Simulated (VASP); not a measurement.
# CoPtO2 (R-3m) in VASP: further runs, part 2 of 2

VASP 6.6.1. Earlier steps stand in the parts before.

### 4 Single point, PBE (strain -0.030 along x and y, +0.015 along z)

File INCAR:

```
PREC = Accurate
ENCUT = 520
EDIFF = 1E-6
ISMEAR = 0
SIGMA = 0.15
LREAL = False
LASPH = True
NELM = 60
ALGO = Fast
ISIF = 2
LWAVE = False
LCHARG = False
GGA = PE
NBANDS = 24
```

File KPOINTS:

```
regular mesh
0
Gamma
  18 18 18
```

File POSCAR:

```
CoPtO2
1.0
    1.3845731292      0.7993836689      6.0505009305
   -1.3845731292      0.7993836689      6.0505009305
    0.0000000000     -1.5987673378      6.0505009305
Co Pt O
1 1 2
Direct
    0.5000000000      0.5000000000      0.5000000000
    0.0000000000      0.0000000000      0.0000000000
    0.8876528272      0.8876528272      0.8876528272
    0.1123471728      0.1123471728      0.1123471728
```

Potentials or basis: VASP PAW PBE potentials, release 64 (Co, Pt, O).

Command:

```console
$ cat potpaw_PBE.64/Co/POTCAR potpaw_PBE.64/Pt/POTCAR potpaw_PBE.64/O/POTCAR > POTCAR
$ mpirun -np 1 vasp_std > vasp.out
```

OUTCAR:

```text
PREC = Accurate
   ENCUT = 520
   EDIFF = 1E-6
   ISMEAR = 0
   LREAL = False
   LASPH = True
   NELM = 60
   ISIF = 2
   GGA = PE

 ion  position               nearest neighbor table
   1  0.500  0.500  0.500-   4 1.88   4 1.88   3 1.88   3 1.88   4 1.88   3 1.88
   2  0.000  0.000  0.000-   3 2.04   4 2.04
   3  0.888  0.888  0.888-   1 1.88   1 1.88   1 1.88   2 2.04
   4  0.112  0.112  0.112-   1 1.88   1 1.88   1 1.88   2 2.04

  LATTYP: Found a trigonal (rhomboedric) cell.
 ALAT       =     6.2581641485
 COS(alpha) =     0.9021033360

  Lattice vectors:

 A1 = (   1.3845731292,   0.7993836689,   6.0505009305)
 A2 = (  -1.3845731292,   0.7993836689,   6.0505009305)
 A3 = (   0.0000000000,  -1.5987673378,   6.0505009305)

Analysis of symmetry for initial positions (statically):
=====================================================================
 Subroutine PRICEL returns:
 Original cell was already a primitive cell.

 Routine SETGRP: Setting up the symmetry group for a
 trigonal (rhombohedral) supercell.

[... 168 lines left out ...]

  energy without entropy =      -26.32725565  energy(sigma->0) =      -26.33265862

 E-fermi :   9.1220     XC(G=0): -12.8157

 val. band max:        9.1129840638   @ k =   0.4444   0.4444   0.0000
 cond. band min:       9.1228771248   @ k =   0.5000   0.5000   0.0556
 fundamental gap:      0.0098930610
 Fermi energy:         9.1220176886

 k-point     1 :       0.0000    0.0000    0.0000
  band No.  band energies     occupation
      1     -12.7081      2.00000
      2     -10.8230      2.00000
      3      -0.7376      2.00000
      4       1.7243      2.00000
      5       2.5118      2.00000
      6       2.5118      2.00000
[... 637 lines left out ...]
     23      23.2801      0.00000
     24      23.3179      0.00000

 [... further k-points ...]

------------------------ aborting loop because EDIFF is reached ----------------------------------------

  FORCE on cell =-STRESS in cart. coord.  units (eV):
  Direction    XX          YY          ZZ          XY          YZ          ZX
  --------------------------------------------------------------------------------------
  -------------------------------------------------------------------------------------
  Total        3.9668729      3.9668729     -0.0188852     -0.0000000     -0.0000000      0.0000000
  in kB      158.1776476    158.1776476     -0.7530406     -0.0000000     -0.0000000      0.0000000
  external PRESSURE =     105.2007515 kB  Pullay stress =       0.0000000 kB

 VOLUME and BASIS-vectors are now :
 -----------------------------------------------------------------------------
  energy-cutoff  :      520.00
  volume of cell :       40.18
      direct lattice vectors                 reciprocal lattice vectors
     1.384573129  0.799383669  6.050500931     0.361122132  0.208493960  0.055091857
    -1.384573129  0.799383669  6.050500931    -0.361122132  0.208493960  0.055091857
     0.000000000 -1.598767338  6.050500931     0.000000000 -0.416987920  0.055091857

 POSITION                                       TOTAL-FORCE (eV/Angst)
 -----------------------------------------------------------------------------------
      0.00000      0.00000      9.07575         0.000000      0.000000      0.000000
      0.00000      0.00000      0.00000         0.000000     -0.000000     -0.000000
      0.00000      0.00000     16.11223         0.000000     -0.000000      0.635372
      0.00000      0.00000      2.03927         0.000000     -0.000000     -0.635372
 -----------------------------------------------------------------------------------
    total drift:                               -0.000000     -0.000000      0.000000

  FREE ENERGIE OF THE ION-ELECTRON SYSTEM (eV)
  ---------------------------------------------------
  free  energy   TOTEN  =       -26.3380615900 eV

  energy  without entropy=      -26.3272556503  energy(sigma->0) =      -26.33265862
```

OSZICAR:

```text
N       E                     dE             d eps       ncg     rms          rms(c)
DAV:   1     0.237348893074E+03    0.23735E+03   -0.15139E+04 28264   0.143E+03
DAV:   2    -0.137949286141E+02   -0.25114E+03   -0.22572E+03 30304   0.345E+02
DAV:   3    -0.310177517272E+02   -0.17223E+02   -0.16771E+02 34056   0.101E+02
DAV:   4    -0.312656029567E+02   -0.24785E+00   -0.24769E+00 32224   0.123E+01
DAV:   5    -0.312713445631E+02   -0.57416E-02   -0.57413E-02 35720   0.189E+00    0.277E+01
RMM:   6    -0.325690042015E+02   -0.12977E+01   -0.27602E+01 31196   0.493E+01    0.384E+01
RMM:   7    -0.271854355496E+02    0.53836E+01   -0.63787E+00 32441   0.207E+01    0.157E+01
RMM:   8    -0.263731880818E+02    0.81225E+00   -0.31666E-01 29849   0.465E+00    0.513E+00
RMM:   9    -0.263538356892E+02    0.19352E-01   -0.12585E-01 31504   0.303E+00    0.270E+00
RMM:  10    -0.263381374298E+02    0.15698E-01   -0.32319E-02 33416   0.176E+00    0.637E-01
RMM:  11    -0.263385059429E+02   -0.36851E-03   -0.54584E-03 34148   0.756E-01    0.468E-01
RMM:  12    -0.263381294744E+02    0.37647E-03   -0.20513E-03 34286   0.370E-01    0.257E-01
RMM:  13    -0.263380548051E+02    0.74669E-04   -0.54041E-04 34705   0.199E-01    0.577E-02
RMM:  14    -0.263380561155E+02   -0.13104E-05   -0.19589E-04 38430   0.952E-02    0.274E-02
RMM:  15    -0.263380606164E+02   -0.45009E-05   -0.43988E-05 37837   0.368E-02    0.320E-02
RMM:  16    -0.263380621241E+02   -0.15077E-05   -0.73197E-06 30155   0.192E-02    0.186E-02
RMM:  17    -0.263380615900E+02    0.53405E-06   -0.27382E-06 23937   0.127E-02
   1 F= -.26338062E+02 E0= -.26332659E+02  d E =-.108059E-01
```

stdout:

```text
POSCAR found type information on POSCAR CoPtO
 POSCAR found :  3 types and       4 ions
 scaLAPACK will be used
 LDA part: xc-table for (Slater+PW92), standard interpolation
 POSCAR, INCAR and KPOINTS ok, starting setup
 FFT: planning ... GRIDC
 FFT: planning ... GRID_SOFT
 FFT: planning ... GRID
 WAVECAR not read
 entering main loop
WARNING in EDDRMM: call to ZHEGV failed, returncode =   8  4     23
```

Run time: 52 min. Hardware: 1 thread of AMD EPYC 9755, shared host; peak memory 0.76 GiB.

Results:

```
Free energy            : -26.3381 eV
Pressure               : 10.5 GPa
Largest force          : 0.635 eV/Å
Band gap on the k mesh : zero (an odd number of electrons rules out a gap without spin polarisation)
```

Forces on the atoms (eV/Å):
```
Co   0.000  0.000  0.000
Pt   0.000  0.000  0.000
O    0.000  0.000  0.635
O    0.000  0.000 -0.635
```

Stress tensor (GPa, compression positive):
```
15.82  0.00  0.00
 0.00 15.82  0.00
 0.00  0.00 -0.08
```

Caveat: the cell differs from its parent crystal (strain -0.030 along x and y, +0.015 along z); the stress differs along the axes, from -0 to 16 GPa; spin-orbit coupling is left out, which moves the levels of the heavy elements; an odd number of electrons without spin polarisation forces a metal; a magnetic or distorted state may lie lower; the run has no spin polarisation; semilocal functionals often make such compounds metallic where correlation or magnetic order opens a gap, which also shifts bond lengths.

### 5 Single point, PBE (strain -0.030 along x and y, +0.030 along z)

File INCAR:

```
PREC = Accurate
ENCUT = 520
EDIFF = 1E-6
ISMEAR = 0
SIGMA = 0.15
LREAL = F
LASPH = T
NELM = 80
ALGO = Fast
ISIF = 2
LWAVE = F
LCHARG = T
GGA = PE
LELF = T
LVHAR = T
NBANDS = 24
```

File KPOINTS:

```
Automatic mesh
0
Gamma
  18 18 18
```

File POSCAR:

```
CoPtO2
1.0
    1.3845731292      0.7993836689      6.1399172004
   -1.3845731292      0.7993836689      6.1399172004
    0.0000000000     -1.5987673378      6.1399172004
Co Pt O
1 1 2
Direct
    0.5000000000      0.5000000000      0.5000000000
    0.0000000000      0.0000000000      0.0000000000
    0.8876528272      0.8876528272      0.8876528272
    0.1123471728      0.1123471728      0.1123471728
```

Command:

```console
$ cat potpaw_PBE.64/Co/POTCAR potpaw_PBE.64/Pt/POTCAR potpaw_PBE.64/O/POTCAR > POTCAR
$ mpirun -np 1 vasp_std > vasp.out
```

It took 65 min on 1 thread of AMD EPYC 9755, shared host; peak memory 0.78 GiB.

It converged, with:

```yaml
Free_energy: -26.3238 eV
Pressure: 6.5 GPa
Largest_force: 0.648 eV/Å
Band_gap_on_the_k_mesh: zero (an odd number of electrons rules out a gap without spin polarisation)
```

Forces in eV/Å, atoms in the order of the input:
```
Co   0.000  0.000  0.000
Pt   0.000  0.000  0.000
O    0.000  0.000  0.648
O    0.000  0.000 -0.648
```

Stress tensor (GPa, compression positive):
```
13.62  0.00  0.00
 0.00 13.62  0.00
 0.00  0.00 -7.77
```

Levels at points of the mesh, in eV from the Fermi level:
| k point | band 12 | band 13 | band 14 | band 15 | band 16 | band 17 | band 18 | band 19 | band 20 | band 21 |
| --- | --- | --- | --- | --- | --- | --- | --- | --- | --- | --- |
| (0.00, 0.00, 0.00) | -2.00 | -2.00 | -1.84 | -1.54 | -1.54 | 1.75 | 1.75 | 2.08 | 5.56 | 8.86 |
| (0.50, 0.00, 0.00) | -1.55 | -1.26 | -0.99 | 0.21 | 0.97 | 1.11 | 1.34 | 2.40 | 7.11 | 10.20 |
| (0.50, 0.50, 0.00) | -2.04 | -1.26 | -1.01 | 0.01 | 0.21 | 1.66 | 2.18 | 2.39 | 7.65 | 9.12 |
| (0.50, 0.50, 0.50) | -1.97 | -1.97 | -1.05 | -0.85 | -0.85 | 1.43 | 1.43 | 3.05 | 4.45 | 9.00 |

Caveat: the cell differs from its parent crystal (strain -0.030 along x and y, +0.030 along z); the stress differs along the axes, from -8 to 14 GPa; spin-orbit coupling is left out, which moves the levels of the heavy elements; an odd number of electrons without spin polarisation forces a metal; a magnetic or distorted state may lie lower; the run has no spin polarisation; semilocal functionals often make such compounds metallic where correlation or magnetic order opens a gap, which also shifts bond lengths. Spin polarisation is off, so any magnetic state and its effect on volume and gap are missing.

### 6 Overview

| cell | gap on the mesh (eV) | pressure (GPa) | largest force (eV/Å) |
| --- | --- | --- | --- |
| a = 6.172 Å, angles 25.9°, 4 atoms | none | 15.7 | 0.56 |
| a = 6.006 Å, angles 27.1°, 4 atoms | none | 18.4 | 0.21 |
| a = 6.258 Å, angles 25.6°, 4 atoms | none | 10.5 | 0.64 |
| a = 6.345 Å, angles 25.2°, 4 atoms | none | 6.5 | 0.65 |

Alike in all rows: task single point; level PBE; potentials or basis VASP PAW PBE potentials, release 64 (Co, Pt, O); no spin polarisation; k mesh 18 × 18 × 18; cutoff (eV) 520; smearing gaussian 0.15 eV.

Caveats: spin-orbit coupling is left out, which moves the levels of the heavy elements; an odd number of electrons without spin polarisation forces a metal; a magnetic or distorted state may lie lower; the run has no spin polarisation; semilocal functionals often make such compounds metallic where correlation or magnetic order opens a gap, which also shifts bond lengths; the stress differs along the axes, from 10 to 19 GPa (at least some runs); the stress differs along the axes, from 13 to 29 GPa (at least some runs).

Absolute energies hang on the potentials; compare differences alone.

The gap in the log of VASP goes by the Fermi energy; the results here count the filled bands.